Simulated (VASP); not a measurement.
# In3GaP4 (P1) in VASP: single point with PBEsol

Aim: the single point of In3GaP4 with PBEsol.

Everything below comes from runs of VASP 6.6.1. Logs are shortened: lines on timing, memory, paths and dates and some standing lists are left out, and cuts for length are marked.

## 1. The cell of the first run

The typed cell holds 64 atoms: a = 11.535 Å, b = 11.535 Å, c = 11.535 Å, α = 90.00°, β = 90.00°, γ = 90.00°.

## 2. Single point, PBEsol

INCAR

```
ALGO = Normal
EDIFF = 1E-6
ENCUT = 500
GGA = PS
GGA_COMPAT = False
ISIF = 2
ISMEAR = -1
ISYM = -1
LASPH = True
LCHARG = True
LELF = True
LREAL = Auto
LVHAR = True
LWAVE = False
NBANDS = 326
NELM = 120
PREC = Accurate
SIGMA = 0.05
```

KPOINTS

```
explicit points
1
Reciprocal
  0.25000000   0.25000000   0.25000000 1
```

POSCAR

```
In3GaP4
1.0
   11.5354869967      0.0000000000      0.0000000000
    0.0000000000     11.5354869967      0.0000000000
    0.0000000000      0.0000000000     11.5354869967
In P Ga
24 32 8
Direct
    0.9984150000      0.9999750000      0.0033110000
    0.0001140000      0.0019820000      0.4992440000
    0.9982540000      0.5002980000      0.0036800000
    0.0003540000      0.4982060000      0.4986140000
    0.5025760000      0.9981200000      0.0012390000
    0.5006010000      0.0003840000      0.5011950000
    0.5032100000      0.5026920000      0.0010910000
    0.5000670000      0.5001410000      0.5014460000
    0.2477580000      0.2501480000      0.0032970000
    0.2484760000      0.0000020000      0.2529930000
    0.2506980000      0.9981860000      0.7484920000
    0.2480850000      0.5004010000      0.2533430000
    0.2509990000      0.5023640000      0.7479700000
    0.7528870000      0.0020200000      0.2510750000
    0.7511240000      0.0004010000      0.7503850000
    0.7533910000      0.4984180000      0.2508800000
    0.7509400000      0.5002870000      0.7508620000
    0.9979280000      0.2505560000      0.7483710000
    0.0001230000      0.7507450000      0.2507030000
    0.0001230000      0.7510760000      0.7507030000
    0.5030540000      0.2507040000      0.2532920000
    0.5029620000      0.2509570000      0.7480850000
    0.5002910000      0.7510610000      0.2506830000
    0.5004560000      0.7507450000      0.7506160000
    0.1163430000      0.1300730000      0.1348710000
    0.1303850000      0.1305120000      0.6203070000
    0.1306650000      0.6307260000      0.1205780000
    0.1294670000      0.6306320000      0.6184500000
    0.6309320000      0.1303990000      0.1207760000
    0.6332680000      0.1307810000      0.6179580000
    0.6329070000      0.6306770000      0.1217410000
    0.6307240000      0.6305700000      0.6205010000
    0.3769060000      0.3769100000      0.1274540000
    0.3676670000      0.3682620000      0.6178840000
    0.3680530000      0.8703510000      0.1199830000
    0.3693800000      0.8678040000      0.6181860000
    0.8765060000      0.3628930000      0.1270970000
    0.8681760000      0.3695940000      0.6182090000
    0.8679020000      0.8679440000      0.1197910000
    0.8695230000      0.8700470000      0.6184570000
    0.3700120000      0.1305100000      0.3809020000
    0.3760780000      0.1242960000      0.8748860000
    0.3695500000      0.6305510000      0.3815390000
    0.3701430000      0.6306010000      0.8808950000
    0.8760190000      0.1366180000      0.3754120000
    0.8702830000      0.1305100000      0.8812690000
    0.8702040000      0.6308130000      0.3811270000
    0.8698000000      0.6304760000      0.8817920000
    0.1223250000      0.3629340000      0.3730040000
    0.1234670000      0.3769890000      0.8738040000
    0.1301300000      0.8688900000      0.3822220000
    0.1302620000      0.8711640000      0.8820060000
    0.6319960000      0.3708700000      0.3821450000
    0.6322170000      0.3695410000      0.8822880000
    0.6315640000      0.8711270000      0.3806060000
    0.6319890000      0.8689250000      0.8806320000
    0.2468890000      0.2493460000      0.4972730000
    0.2499030000      0.7500110000      0.0002980000
    0.2496600000      0.7491370000      0.5000230000
    0.7524450000      0.2496640000      0.0029250000
    0.7522740000      0.2502190000      0.4976280000
    0.7498960000      0.7491600000      0.0003250000
    0.7498120000      0.7499880000      0.5001380000
    0.9972430000      0.2496560000      0.2527250000
```

Potentials or basis: VASP PAW PBE potentials, release 64 (In_d, P, Ga_d).

Run with:

```sh
cat potpaw_PBE.64/In_d/POTCAR potpaw_PBE.64/P/POTCAR potpaw_PBE.64/Ga_d/POTCAR > POTCAR
mpirun -np 1 vasp_std > vasp.out
```

OUTCAR:

```text
EDIFF = 1E-6
   ENCUT = 500
   GGA = PS
   ISIF = 2
   ISMEAR = -1
   ISYM = -1
   LASPH = True
   LREAL = Auto
   NELM = 120
   PREC = Accurate

 ion  position               nearest neighbor table
   1  0.998  1.000  0.003-  39 2.53  25 2.53  46 2.54  52 2.55  14 4.02
   2  0.000  0.002  0.499-  26 2.53  51 2.54  40 2.54  45 2.55
   3  0.998  0.500  0.004-  50 2.52  27 2.53  48 2.54  37 2.55  16 4.01
   4  0.000  0.498  0.499-  38 2.54  47 2.54  28 2.54  49 2.55  12 4.02
   5  0.503  0.998  0.001-  42 2.52  56 2.53  29 2.53  35 2.54
   6  0.501  0.000  0.501-  30 2.53  55 2.54  41 2.54  36 2.54
   7  0.503  0.503  0.001-  33 2.52  31 2.52  54 2.54  44 2.54
   8  0.500  0.500  0.501-  32 2.53  53 2.54  43 2.54  34 2.54
   9  0.248  0.250  0.003-  33 2.53  50 2.54  42 2.55  25 2.55
  10  0.248  0.000  0.253-  51 2.52  41 2.53  25 2.54  35 2.55
  11  0.251  0.998  0.748-  42 2.52  36 2.53  26 2.54  52 2.54
  12  0.248  0.500  0.253-  33 2.52  43 2.53  27 2.54  49 2.55   4 4.02
  13  0.251  0.502  0.748-  50 2.52  28 2.53  44 2.54  34 2.54
  14  0.753  0.002  0.251-  29 2.54  39 2.54  55 2.54  45 2.55   1 4.02
  15  0.751  0.000  0.750-  46 2.53  40 2.54  30 2.54  56 2.54
  16  0.753  0.498  0.251-  47 2.53  53 2.53  31 2.55  37 2.55   3 4.01
  17  0.751  0.500  0.751-  48 2.53  32 2.54  38 2.54  54 2.54
  18  0.998  0.251  0.748-  50 2.51  38 2.53  26 2.54  46 2.54
  19  0.000  0.751  0.251-  51 2.53  47 2.53  39 2.54  27 2.54
  20  0.000  0.751  0.751-  52 2.54  40 2.55  48 2.55  28 2.55
  21  0.503  0.251  0.253-  53 2.52  33 2.52  29 2.54  41 2.54
  22  0.503  0.251  0.748-  42 2.53  30 2.54  54 2.55  34 2.55
[... 40 lines left out ...]
  63  0.750  0.750  0.500-  40 2.38  47 2.39  32 2.39  55 2.39
  64  0.997  0.250  0.253-  25 2.37  45 2.38  49 2.39  37 2.40

IMPORTANT INFORMATION: All symmetrisations will be switched off!
NOSYMM: (Re-)initialisation of all symmetry stuff for point group C_1.

----------------------------------------------------------------------------------------

                                     Primitive cell

  volume of cell :    1534.9980

  direct lattice vectors                    reciprocal lattice vectors
    11.535486997  0.000000000  0.000000000     0.086689015  0.000000000  0.000000000
     0.000000000 11.535486997  0.000000000     0.000000000  0.086689015  0.000000000
     0.000000000  0.000000000 11.535486997     0.000000000  0.000000000  0.086689015

  length of vectors
    11.535486997 11.535486997 11.535486997     0.086689015  0.086689015  0.086689015

  position of ions in fractional coordinates (direct lattice)
     0.998415000  0.999975000  0.003311000
     0.000114000  0.001982000  0.499244000
     0.998254000  0.500298000  0.003680000
     0.000354000  0.498206000  0.498614000
     0.502576000  0.998120000  0.001239000
     0.500601000  0.000384000  0.501195000
[... 56 lines left out ...]
     0.749812000  0.749988000  0.500138000
     0.997243000  0.249656000  0.252725000

  ion indices of the primitive-cell ions
   primitive index   ion index
                 1           1
                 2           2
                 3           3
                 4           4
                 5           5
                 6           6
[... 56 lines left out ...]
                63          63
                64          64

----------------------------------------------------------------------------------------

 KPOINTS: explicit points

Read explicit list of k-points.

 Found      1 k-points:

 Following reciprocal coordinates:
            Coordinates               Weight
  0.250000  0.250000  0.250000      1.000000
   k-points           NKPTS =      1   k-points in BZ     NKDIM =      1   number of bands    NBANDS=    326
   number of dos      NEDOS =    301   number of ions     NIONS =     64
   total plane-waves  NPLWV = 592704
   dimension x,y,z NGX =    84 NGY =   84 NGZ =   84
   dimension x,y,z NGXF=   168 NGYF=  168 NGZF=  168
   ions per type =              24  32   8
   NGX,Y,Z   is equivalent  to a cutoff of  12.11, 12.11, 12.11 a.u.
   NGXF,Y,Z  is equivalent  to a cutoff of  24.21, 24.21, 24.21 a.u.
 SYSTEM =  unknown system
   PREC   = accura    normal or accurate (medium, high low for compatibility)
   ISTART =      0    job   : 0-new  1-cont  2-samecut
   ICHARG =      2    charge: 1-file 2-atom 10-const
   ISPIN  =      1    spin polarized calculation?
   LNONCOLLINEAR =      F non collinear calculations
   LSORBIT =      F    spin-orbit coupling
   LASPH  =      T    aspherical Exc in radial PAW
   ENCUT  =  500.0 eV  36.75 Ry    6.06 a.u.  21.03 21.03 21.03*2*pi/ulx,y,z
   NELM   =    120;   NELMIN=  2; NELMDL= -5     # of ELM steps
   EDIFF  = 0.1E-05   stopping-criterion for ELM
   LREAL  =      T    real-space projection
   EDIFFG = 0.1E-04   stopping-criterion for IOM
   NSW    =      0    number of steps for IOM
   IBRION =     -1    ionic relax: 0-MD 1-quasi-New 2-CG
   NFREE  =      0    steps in history (QN), initial steepest desc. (CG)
   ISIF   =      2    stress and relaxation
   ISYM   =     -1    0-nonsym 1-usesym 2-fastsym
   POTIM  = 0.5000    time-step for ionic-motion
   TEBEG  =    0.0;   TEEND  =   0.0 temperature during run
   PSTRESS=    0.0 pullay stress
   NELECT =     576.0000    total number of electrons
   NUPDOWN=      -1.0000    fix difference up-down
   EMIN   =  10.00;   EMAX   =-10.00  energy-range for DOS
   EFERMI =   0.00;   METHOD = LEGACY
   ISMEAR =    -1;   SIGMA  =   0.05  broadening in eV -4-tet -1-fermi 0-gaus
   EFERMI_NEDOS =   21; number of points for ismear=-14 and -15
   IALGO  =     38    algorithm
   IMIX   =      4    mixing-type and parameters
     AMIX     =   0.40;   BMIX     =  1.00
     AMIX_MAG =   1.60;   BMIX_MAG =  1.00
  volume/ion in A,a.u.               =      23.98       161.85
  Fermi-wavevector in a.u.,A,eV,Ry     =   1.180809  2.231406 18.970744  1.394310
  Thomas-Fermi vector in A             =   2.317095
   LORBIT       =      0    0 simple, 1 ext, 2 COOP (PROOUT), +10 PAW based schemes
   GGA     = PS    functional components
   LHFCALC =     F    Hartree Fock is set to
   AEXX    =    0.0000 exact exchange contribution
   IVDW    =     0    specifies the selected vdW correction
   LEPSILON=     F    determine dielectric tensor
   LRPA    =     F    only Hartree local field effects (RPA)
 non-spin polarized calculation
  energy-cutoff  :      500.00
  volume of cell :     1535.00
 maximum number of plane-waves:     38982
 NGX is ok and might be reduce to    84

 number of electron     576.0000008 magnetization

 Free energy of the ion-electron system (eV)
  ---------------------------------------------------
  ext. energy  EPLUGINS =         0.00000000
  ---------------------------------------------------
  free energy    TOTEN  =      -298.15142963 eV

  energy without entropy =     -298.15142912  energy(sigma->0) =     -298.15142938

 E-fermi :   5.5972     XC(G=0):  -9.5927

 val. band max:        4.7774093898   @ k =   0.2500   0.2500   0.2500
 cond. band min:       6.3837038094   @ k =   0.2500   0.2500   0.2500
 fundamental gap:      1.6062944196
 Fermi energy:         5.5972001782

 k-point     1 :       0.2500    0.2500    0.2500
  band No.  band energies     occupation
      1      -9.6588      2.00000
      2      -9.6556      2.00000
      3      -9.6519      2.00000
      4      -9.6514      2.00000
      5      -9.6509      2.00000
      6      -9.6471      2.00000
[... 292 lines left out ...]
    299       7.2762      0.00000
    300       7.2983      0.00000
 [bands above 300 left out]

------------------------ aborting loop because EDIFF is reached ----------------------------------------

  FORCE on cell =-STRESS in cart. coord.  units (eV):
  Direction    XX          YY          ZZ          XY          YZ          ZX
  --------------------------------------------------------------------------------------
  -------------------------------------------------------------------------------------
  Total       -0.3488591      0.0351944     -0.3793021     -4.1576879     -4.1698608     -4.3236252
  in kB       -0.3641269      0.0367347     -0.3959023     -4.3396496     -4.3523553     -4.5128492
  external PRESSURE =      -0.2410982 kB  Pullay stress =       0.0000000 kB

 VOLUME and BASIS-vectors are now :
 -----------------------------------------------------------------------------
  energy-cutoff  :      500.00
  volume of cell :     1535.00
      direct lattice vectors                 reciprocal lattice vectors
    11.535486997  0.000000000  0.000000000     0.086689015  0.000000000  0.000000000
     0.000000000 11.535486997  0.000000000     0.000000000  0.086689015  0.000000000
     0.000000000  0.000000000 11.535486997     0.000000000  0.000000000  0.086689015

 POSITION                                       TOTAL-FORCE (eV/Angst)
 -----------------------------------------------------------------------------------
     11.51720     11.53520      0.03819        -0.015670     -0.010650      0.009063
      0.00132      0.02286      5.75902         0.006039      0.016682     -0.006982
     11.51535      5.77118      0.04245         0.003426      0.002793      0.007649
      0.00408      5.74705      5.75176        -0.006486     -0.016001     -0.003889
      5.79746     11.51380      0.01429         0.001014     -0.002414      0.006677
      5.77468      0.00443      5.78153        -0.019651     -0.002903      0.015987
[... 56 lines left out ...]
      8.64945      8.65148      5.76934        -0.009340     -0.011619     -0.013591
     11.50368      2.87990      2.91531        -0.006837     -0.000900     -0.005912
 -----------------------------------------------------------------------------------
    total drift:                                0.099782      0.028726      0.111796

  FREE ENERGIE OF THE ION-ELECTRON SYSTEM (eV)
  ---------------------------------------------------
  free  energy   TOTEN  =      -298.1514296347 eV

  energy  without entropy=     -298.1514291191  energy(sigma->0) =     -298.15142938
```

It took 16 min on 1 thread of AMD EPYC 9R45 (Zen 5), shared host; peak memory 1.2 GiB.

Results:

```yaml
Free_energy: -298.1514 eV
Pressure: 0.0 GPa
Largest_force: 0.028 eV/Å
Band_gap_on_the_k_mesh: 1.61 eV
```

Forces on the atoms (eV/Å):
```
In  -0.016 -0.011  0.009
In   0.006  0.017 -0.007
In   0.003  0.003  0.008
In  -0.006 -0.016 -0.004
In   0.001 -0.002  0.007
In  -0.020 -0.003  0.016
In  -0.008  0.002 -0.001
In  -0.003  0.003  0.011
In  -0.004  0.002  0.001
In   0.002 -0.007  0.014
In   0.007 -0.016 -0.022
In  -0.001  0.000  0.001
In   0.003  0.004  0.000
In   0.017 -0.005 -0.012
In   0.021  0.000  0.010
In   0.010 -0.002  0.002
In   0.022 -0.006 -0.002
In  -0.015 -0.002 -0.015
In  -0.005  0.021 -0.007
In  -0.001  0.012  0.010
In  -0.006 -0.008  0.001
In  -0.002  0.000 -0.002
In  -0.009  0.011  0.001
In  -0.006  0.019 -0.001
P   -0.004  0.003 -0.008
P   -0.006 -0.002  0.006
P   -0.002  0.000  0.006
P   -0.004 -0.004 -0.015
P   -0.004  0.007  0.004
P    0.014  0.001 -0.015
P    0.003  0.003 -0.005
P   -0.001 -0.001  0.002
P    0.003 -0.002 -0.004
P    0.000  0.001 -0.001
P    0.001  0.014  0.003
P    0.012  0.002  0.006
P    0.006 -0.002  0.002
P   -0.004  0.009  0.005
P    0.003  0.001  0.016
P   -0.006  0.015  0.001
P    0.014  0.002 -0.006
P    0.006 -0.005  0.001
P   -0.001 -0.004  0.005
P    0.011 -0.007  0.004
P    0.002 -0.012  0.008
P    0.008  0.002 -0.002
P   -0.003  0.001  0.009
P   -0.009 -0.001  0.005
P    0.012  0.003  0.006
P   -0.005  0.003 -0.001
P    0.000 -0.013  0.004
P    0.001  0.008  0.004
P    0.005 -0.002  0.009
P    0.003  0.009  0.007
P    0.008  0.003  0.008
P    0.009 -0.008 -0.003
Ga  -0.016 -0.014 -0.017
Ga  -0.014 -0.012 -0.006
Ga  -0.008  0.004 -0.011
Ga  -0.007 -0.013 -0.007
Ga  -0.001  0.006 -0.011
Ga  -0.002  0.001 -0.008
Ga  -0.009 -0.012 -0.014
Ga  -0.007 -0.001 -0.006
```

Caveat: the PAW data sets were made with another functional, which shifts forces and pressure a little; spin-orbit coupling is left out, which moves the levels of the heavy elements; a shifted mesh leaves out Γ, where band edges can lie.
